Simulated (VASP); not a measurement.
# MgO: single point with PBE

System: MgO, a slab with vacuum.

```
CELL_PARAMETERS angstrom
3.30160 0.00000 0.00000
-1.65080 2.85927 0.00000
0.00000 0.00000 28.00000
ATOMIC_POSITIONS crystal
Mg 0.33333 0.66667 0.50000
O 0.66667 0.33333 0.50000
```

- Program: VASP 6.6.1
- Task: single point
- Functional: PBE
- Potentials or basis: VASP PAW PBE potentials, release 64 (Mg, O)
- Cutoff: 520 eV
- k mesh: 9 × 9 × 1
- Occupations: gaussian, width 0.02 eV
- Spin: no spin polarisation
- Dipole correction: yes
- Further INCAR settings: ALGO = Normal; EDIFF = 1e-06; NBANDS = 11; NELMDL = -8

```
Band gap on the k mesh : 3.37 eV (least direct gap 3.70 eV)
```

Levels at points of the mesh, in eV from the valence-band top:
```tsv
k point	band 2	band 3	band 4	band 5	band 6	band 7
(0.00, 0.00, 0.00)	-0.95	-0.33	-0.33	3.37	5.01	5.52
```

Run time: 82 s on 1 thread of Intel Xeon 8259CL, with other jobs on the host, peak memory 0.41 GiB.
